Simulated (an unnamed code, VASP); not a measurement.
# One calculation of CdSe, two programs

```xyz
4
Lattice="4.2478 0.0000 0.0000 -2.1239 3.6787 0.0000 0.0000 0.0000 6.9418" Properties=species:S:1:pos:R:3 pbc="T T T"
Cd    2.1239    1.2262    3.4729
Cd    0.0000    2.4525    6.9438
Se    2.1239    1.2262    6.0781
Se    0.0000    2.4525    2.6072
```

Alike in both runs: functional LDA; k mesh 9 × 9 × 6; occupations gaussian, width 0.02 eV; no spin polarisation.

The unnamed code relaxed the structure, and its values are those at the end. VASP's run is a single point on that final structure, the one shown.

```csv
,VASP,unnamed code
version,VASP 6.6.1,unnamed code
potentials or method,"VASP PAW LDA potentials, release 64 (Cd, Se)","scalar-relativistic, plane waves, PAW"
plane-wave cutoff (eV),520,420
valence electrons in the cell,36,72
```

```tsv
	VASP	unnamed code	unnamed code less VASP
gap on the k mesh at the Fermi level (eV)	0.49	0.46	-0.032
least direct gap on the mesh (eV)	0.49	0.46	-0.032
pressure (GPa)	0.5	0.0	-0.49
```

The unnamed code warns that its potentials were made for another functional, while VASP's fit it. LDA's correlation is that of Perdew and Zunger in VASP and of Perdew and Wang (1992) in the unnamed code. VASP's potentials hold 36 valence electrons a cell and the unnamed code's 72, so a difference there can come from the potentials and not from the codes.

Run times:

- unnamed code: 135 s of wall time on 2 threads of an AMD EPYC (Zen 3), started by `dft run input.yaml --threads 2 --pin off --max-ram 6144MiB --backend cpu --events-out ev --progress --plain --runs-dir out`.

Each run was timed once on a host shared with other jobs, which can slow it. The unnamed code's time covers its whole relaxation, of 5 steps. The unnamed code was a development build. These times show the scale of the cost.
